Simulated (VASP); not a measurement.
# GeSe in VASP: a series of runs

The runs below take GeSe through single point, with PBE+D3(BJ).

Everything below comes from runs of VASP 6.6.1. Logs are shortened: lines on timing, memory, paths and dates and some standing lists are left out, and cuts for length are marked.

### 1 The cell of the first run

The cell holds a slab with vacuum, 4 atoms: a = 4.247 Å, b = 3.956 Å, c = 22.595 Å, α = 90.00°, β = 90.00°, γ = 90.00°.

### 2 Single point, PBE+D3(BJ)

INCAR reads:

```
  ALGO = Normal
  DIPOL = 0.5 0.5 0.500
  EDIFF = 1E-6
  ENCUT = 410
  GGA = PE
  GGA_COMPAT = F
  IDIPOL = 3
  ISIF = 2
  ISMEAR = 0
  IVDW = 12
  LASPH = T
  LCHARG = F
  LDIPOL = T
  LREAL = F
  LWAVE = F
  NBANDS = 28
  NELM = 120
  NELMDL = -8
  PREC = Accurate
  SIGMA = 0.05
```

KPOINTS reads:

```
k-points
0
Gamma
  6 7 1
```

POSCAR reads:

```
GeSe
1.0
    4.2468307315      0.0000000000      0.0000000000
    0.0000000000      3.9557685445      0.0000000000
    0.0000000000      0.0000000000     22.5953908524
Ge Se
2 2
Direct
    0.0712845927      0.2500000000      0.5536641350
    0.5712891113      0.7500000000      0.4463386915
    0.4887151208      0.7500000000      0.5574318645
    0.9887111752      0.2500000000      0.4425681355
```

Potentials or basis: VASP PAW PBE potentials, release 64 (Ge_d, Se).

Run with:

```sh
cat potpaw_PBE.64/Ge_d/POTCAR potpaw_PBE.64/Se/POTCAR > POTCAR
mpirun -np 1 vasp_std > vasp.out
```

OUTCAR:

```text
EDIFF = 1E-6
   ENCUT = 410
   GGA = PE
   ISIF = 2
   ISMEAR = 0
   IVDW = 12
   LASPH = T
   LREAL = F
   NELM = 120
   NELMDL = -8
   PREC = Accurate
 IVDW          = 12

 ion  position               nearest neighbor table
   1  0.071  0.250  0.554-   4 2.53   3 2.66   3 2.66
   2  0.571  0.750  0.446-   3 2.53   4 2.66   4 2.66
   3  0.489  0.750  0.557-   2 2.53   1 2.66   1 2.66
   4  0.989  0.250  0.443-   1 2.53   2 2.66   2 2.66

  LATTYP: Found a simple orthorhombic cell.
 ALAT       =     3.9557685445
 B/A-ratio  =     1.0735791753
 C/A-ratio  =     5.7120103460

  Lattice vectors:

 A1 = (   0.0000000000,  -3.9557685445,   0.0000000000)
 A2 = (   4.2468307315,   0.0000000000,   0.0000000000)
 A3 = (   0.0000000000,   0.0000000000,  22.5953908524)

Analysis of symmetry for initial positions (statically):
=====================================================================
 Subroutine PRICEL returns:
 Original cell was already a primitive cell.

 Routine SETGRP: Setting up the symmetry group for a
 simple orthorhombic supercell.

 Subroutine GETGRP returns: Found  4 space group operations
 (whereof  1 operations were pure point group operations)
 out of a pool of  8 trial point group operations.

The static configuration has the point symmetry C_1 .
 The point group associated with its full space group is C_2v.

Analysis of symmetry for dynamics (positions and initial velocities):
=====================================================================
 Subroutine PRICEL returns:
 Original cell was already a primitive cell.

 Routine SETGRP: Setting up the symmetry group for a
 simple orthorhombic supercell.

 Subroutine GETGRP returns: Found  4 space group operations
 (whereof  1 operations were pure point group operations)
 out of a pool of  8 trial point group operations.

The dynamic configuration has the point symmetry C_1 .
 The point group associated with its full space group is C_2v.

 Subroutine INISYM returns: Found  4 space group operations
 (whereof  1 operations are pure point group operations),
 and found     1 'primitive' translations

----------------------------------------------------------------------------------------

                                     Primitive cell

  volume of cell :     379.5908

  direct lattice vectors                    reciprocal lattice vectors
     4.246830732  0.000000000  0.000000000     0.235469710  0.000000000  0.000000000
     0.000000000  3.955768545  0.000000000     0.000000000  0.252795377  0.000000000
     0.000000000  0.000000000 22.595390852     0.000000000  0.000000000  0.044256814

  length of vectors
     4.246830732  3.955768545 22.595390852     0.235469710  0.252795377  0.044256814

  position of ions in fractional coordinates (direct lattice)
     0.071284593  0.250000000  0.553664135
     0.571289111  0.750000000  0.446338692
     0.488715121  0.750000000  0.557431865
     0.988711175  0.250000000  0.442568135

  ion indices of the primitive-cell ions
   primitive index   ion index
                 1           1
                 2           2
                 3           3
                 4           4

----------------------------------------------------------------------------------------

 KPOINTS: k-points

Automatic generation of k-mesh.
 Grid dimensions read from file:
 generate k-points for:    6    7    1

 Generating k-lattice:

  Cartesian coordinates                     Fractional coordinates (reciprocal lattice)
     0.039244952  0.000000000  0.000000000     0.166666667  0.000000000  0.000000000
     0.000000000  0.036113625  0.000000000     0.000000000  0.142857143  0.000000000
     0.000000000  0.000000000  0.044256814     0.000000000  0.000000000  1.000000000

  Length of vectors
     0.039244952  0.036113625  0.044256814

  Shift w.r.t. Gamma in fractional coordinates (k-lattice)
     0.000000000  0.000000000  0.000000000

 Subroutine IBZKPT returns following result:
 ===========================================

 Found     16 irreducible k-points:

 Following reciprocal coordinates:
            Coordinates               Weight
  0.000000  0.000000  0.000000      1.000000
  0.166667  0.000000  0.000000      2.000000
  0.333333  0.000000  0.000000      2.000000
  0.500000  0.000000  0.000000      1.000000
  0.000000  0.142857  0.000000      2.000000
  0.166667  0.142857  0.000000      4.000000
[... 8 lines left out ...]
  0.333333  0.428571  0.000000      4.000000
  0.500000  0.428571  0.000000      2.000000
   k-points           NKPTS =     16   k-points in BZ     NKDIM =     16   number of bands    NBANDS=     28
   number of dos      NEDOS =    301   number of ions     NIONS =      4
   total plane-waves  NPLWV = 117600
   dimension x,y,z NGX =    28 NGY =   28 NGZ =  150
   dimension x,y,z NGXF=    56 NGYF=   56 NGZF=  300
   ions per type =               2   2
   NGX,Y,Z   is equivalent  to a cutoff of  10.96, 11.77, 11.04 a.u.
   NGXF,Y,Z  is equivalent  to a cutoff of  21.92, 23.53, 22.07 a.u.
 SYSTEM =  unknown system
   PREC   = accura    normal or accurate (medium, high low for compatibility)
   ISTART =      0    job   : 0-new  1-cont  2-samecut
   ICHARG =      2    charge: 1-file 2-atom 10-const
   ISPIN  =      1    spin polarized calculation?
   LNONCOLLINEAR =      F non collinear calculations
   LSORBIT =      F    spin-orbit coupling
   LASPH  =      T    aspherical Exc in radial PAW
   ENCUT  =  410.0 eV  30.13 Ry    5.49 a.u.   7.01  6.53 37.31*2*pi/ulx,y,z
   NELM   =    120;   NELMIN=  2; NELMDL= -8     # of ELM steps
   EDIFF  = 0.1E-05   stopping-criterion for ELM
   LREAL  =      F    real-space projection
   EDIFFG = 0.1E-04   stopping-criterion for IOM
   NSW    =      0    number of steps for IOM
   IBRION =     -1    ionic relax: 0-MD 1-quasi-New 2-CG
   NFREE  =      0    steps in history (QN), initial steepest desc. (CG)
   ISIF   =      2    stress and relaxation
   ISYM   =      2    0-nonsym 1-usesym 2-fastsym
   POTIM  = 0.5000    time-step for ionic-motion
   TEBEG  =    0.0;   TEEND  =   0.0 temperature during run
   PSTRESS=    0.0 pullay stress
   NELECT =      40.0000    total number of electrons
   NUPDOWN=      -1.0000    fix difference up-down
   EMIN   =  10.00;   EMAX   =-10.00  energy-range for DOS
   EFERMI =   0.00;   METHOD = LEGACY
   ISMEAR =     0;   SIGMA  =   0.05  broadening in eV -4-tet -1-fermi 0-gaus
   EFERMI_NEDOS =   21; number of points for ismear=-14 and -15
   IALGO  =     38    algorithm
   IMIX   =      4    mixing-type and parameters
     AMIX     =   0.40;   BMIX     =  1.00
     AMIX_MAG =   1.60;   BMIX_MAG =  1.00
  volume/ion in A,a.u.               =      94.90       640.40
  Fermi-wavevector in a.u.,A,eV,Ry     =   0.773255  1.461241  8.135248  0.597924
  Thomas-Fermi vector in A             =   1.875061
   LORBIT       =      0    0 simple, 1 ext, 2 COOP (PROOUT), +10 PAW based schemes
   GGA     = PE    functional components
   LHFCALC =     F    Hartree Fock is set to
   AEXX    =    0.0000 exact exchange contribution
   IVDW    =    12    specifies the selected vdW correction
   LEPSILON=     F    determine dielectric tensor
   LRPA    =     F    only Hartree local field effects (RPA)
 non-spin polarized calculation
 Gauss-broadening in eV      SIGMA  =   0.05
  energy-cutoff  :      410.00
  volume of cell :      379.59
 maximum number of plane-waves:      7194
   NGX = 15   NGY = 13   NGZ = 75

 dipolmoment           0.000000      0.000000     -0.000000 electrons x Angstroem

 number of electron      40.0000065 magnetization

 dipolmoment           0.000000      0.000000      0.000454 electrons x Angstroem

 Free energy of the ion-electron system (eV)
  ---------------------------------------------------
  ext. energy  EPLUGINS =         0.00000000
  ---------------------------------------------------
  free energy    TOTEN  =       -16.83824446 eV

  energy without entropy =      -16.83824446  energy(sigma->0) =      -16.83824446

 E-fermi :  -2.2540     XC(G=0):  -2.9457

 val. band max:       -2.5108171710   @ k =   0.3333   0.0000   0.0000
 cond. band min:      -1.2083959607   @ k =   0.0000   0.4286   0.0000
 fundamental gap:      1.3024212102
 Fermi energy:        -2.2539533393

 k-point     1 :       0.0000    0.0000    0.0000
  band No.  band energies     occupation
      1     -26.9304      2.00000
      2     -26.9296      2.00000
      3     -26.9254      2.00000
      4     -26.9241      2.00000
      5     -26.9108      2.00000
      6     -26.9010      2.00000
[... 20 lines left out ...]
     27       2.3688      0.00000
     28       2.9934      0.00000

 k-point     2 :       0.1667    0.0000    0.0000
  band No.  band energies     occupation
      1     -26.9300      2.00000
      2     -26.9298      2.00000
      3     -26.9259      2.00000
      4     -26.9243      2.00000
      5     -26.9096      2.00000
      6     -26.9011      2.00000
[... 20 lines left out ...]
     27       2.4397      0.00000
     28       2.5497      0.00000

 k-point     3 :       0.3333    0.0000    0.0000
  band No.  band energies     occupation
      1     -26.9301      2.00000
      2     -26.9288      2.00000
      3     -26.9270      2.00000
      4     -26.9249      2.00000
      5     -26.9069      2.00000
      6     -26.9016      2.00000
[... 20 lines left out ...]
     27       2.6124      0.00000
     28       3.0886      0.00000

 k-point     4 :       0.5000    0.0000    0.0000
  band No.  band energies     occupation
      1     -26.9302      2.00000
      2     -26.9281      2.00000
      3     -26.9276      2.00000
      4     -26.9254      2.00000
      5     -26.9050      2.00000
      6     -26.9023      2.00000
[... 330 lines left out ...]
     27       3.5228      0.00000
     28       3.6995      0.00000

 k-point    15 :       0.3333    0.4286    0.0000
  band No.  band energies     occupation
      1     -26.9347      2.00000
      2     -26.9322      2.00000
      3     -26.9227      2.00000
      4     -26.9202      2.00000
      5     -26.9054      2.00000
      6     -26.9031      2.00000
[... 20 lines left out ...]
     27       3.5327      0.00000
     28       3.9228      0.00000

 k-point    16 :       0.5000    0.4286    0.0000
  band No.  band energies     occupation
      1     -26.9353      2.00000
      2     -26.9328      2.00000
      3     -26.9227      2.00000
      4     -26.9202      2.00000
      5     -26.9049      2.00000
      6     -26.9029      2.00000
[... 20 lines left out ...]
     27       4.3016      0.00000
     28       4.3020      0.00000

------------------------ aborting loop because EDIFF is reached ----------------------------------------

 vacuum level on the upper side and lower side of the slab       (xc-potential included)        -0.087        -0.091

 Edisp (eV)   -0.94241

 E8    (eV) :    -0.4301

  FORCE on cell =-STRESS in cart. coord.  units (eV):
  Direction    XX          YY          ZZ          XY          YZ          ZX
  --------------------------------------------------------------------------------------
  -------------------------------------------------------------------------------------
  Total      -0.15715    -0.08194    -0.06332     0.00000     0.00000     0.00000
  in kB      -0.66330    -0.34585    -0.26725     0.00000     0.00000     0.00000
  external pressure =       -0.43 kB  Pullay stress =        0.00 kB

 VOLUME and BASIS-vectors are now :
 -----------------------------------------------------------------------------
  energy-cutoff  :      410.00
  volume of cell :      379.59
      direct lattice vectors                 reciprocal lattice vectors
     4.246830732  0.000000000  0.000000000     0.235469710  0.000000000  0.000000000
     0.000000000  3.955768545  0.000000000     0.000000000  0.252795377  0.000000000
     0.000000000  0.000000000 22.595390852     0.000000000  0.000000000  0.044256814

 POSITION                                       TOTAL-FORCE (eV/Angst)
 -----------------------------------------------------------------------------------
      0.30273      0.98894     12.51026        -0.007388      0.000000      0.009095
      2.42617      2.96683     10.08520        -0.007388      0.000000     -0.009095
      2.07549      2.96683     12.59539         0.007388     -0.000000      0.016045
      4.19889      0.98894     10.00000         0.007388      0.000000     -0.016045
 -----------------------------------------------------------------------------------
    total drift:                                0.009125      0.000000      0.053315

  FREE ENERGIE OF THE ION-ELECTRON SYSTEM (eV)
  ---------------------------------------------------
  free  energy   TOTEN  =       -17.7806575414 eV

  energy  without entropy=      -17.7806575414  energy(sigma->0) =      -17.78065754

 vacuum level on the upper side and lower side of the slab         2.037         2.032
```

Run time: 6 min. Hardware: 1 thread of Intel Xeon 8259CL, shared host; peak memory 0.4 GiB.

Results:

```
Free energy                : -17.7807 eV
Largest force              : 0.018 eV/Å
Band gap on the k mesh     : 1.30 eV (least direct gap 1.58 eV)
Dispersion energy per atom : -0.236 eV
```

Forces in eV/Å, atoms in the order of the input:
```
Ge  -0.007  0.000  0.009
Ge  -0.007  0.000 -0.009
Se   0.007  0.000  0.016
Se   0.007  0.000 -0.016
```

[end of part 1 of 2]
